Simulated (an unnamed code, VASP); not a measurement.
One calculation of SnO2, two programs

```
Sn O
1.0
    -3.18517   -3.40073    3.44969
    -3.24232    3.47285   -3.43179
     3.26119   -3.46461   -3.44145
Sn O
4 8
Direct
  0.76426 0.26538 0.00803
  0.25788 0.75309 0.00594
  0.00142 0.99508 0.50121
  0.50936 0.49256 0.47750
  0.99105 0.30546 0.80407
  0.56016 0.74627 0.30404
  0.49174 0.80442 0.81391
  0.93504 0.74841 0.68706
  0.05942 0.26954 0.30980
  0.44655 0.25249 0.69870
  0.48853 0.17718 0.19081
  0.99459 0.69013 0.19893
```

Change from the starting cell: cell x1, atoms moved at random (sigma 0.05 Å) and cell strained at random (1.5 %), then relaxed without symmetry.

Alike in both runs: task relaxation of cell and atoms; functional PBE; k mesh 4 × 4 × 4; occupations gaussian, width 0.1 eV; no spin polarisation.

|  | VASP | unnamed code |
| --- | --- | --- |
| version | VASP 6.6.1 | unnamed code |
| potentials or method | VASP PAW PBE potentials, release 64 (Sn_d, O) | scalar-relativistic, plane waves, PAW |
| plane-wave cutoff (eV) | 600 | 420 |
| valence electrons in the cell | 104 | 104 |

|  | VASP | unnamed code | unnamed code less VASP |
| --- | --- | --- | --- |
| gap on the k mesh at the Fermi level, each at its own relaxed structure (eV) | 0.64 | 0.68 | +0.038 |
| relaxed volume (Å³/atom) | 12.60 | 12.58 | -0.023 |
| relaxed length of the cell vector where the two differ most in proportion (Å) | 5.818 | 5.812 | -0.0059 |

How long it took:

- unnamed code: 209 s of wall time on 1 thread of an Arm Neoverse V1, started by `dft run input.yaml --threads 1 --pin off --max-ram 2560MiB --backend cpu --events-out ev --progress --plain --runs-dir out`.

Each run was timed once on a shared host, so it is rough. The unnamed code's time covers its whole relaxation, of 5 steps. The unnamed code was a development build.
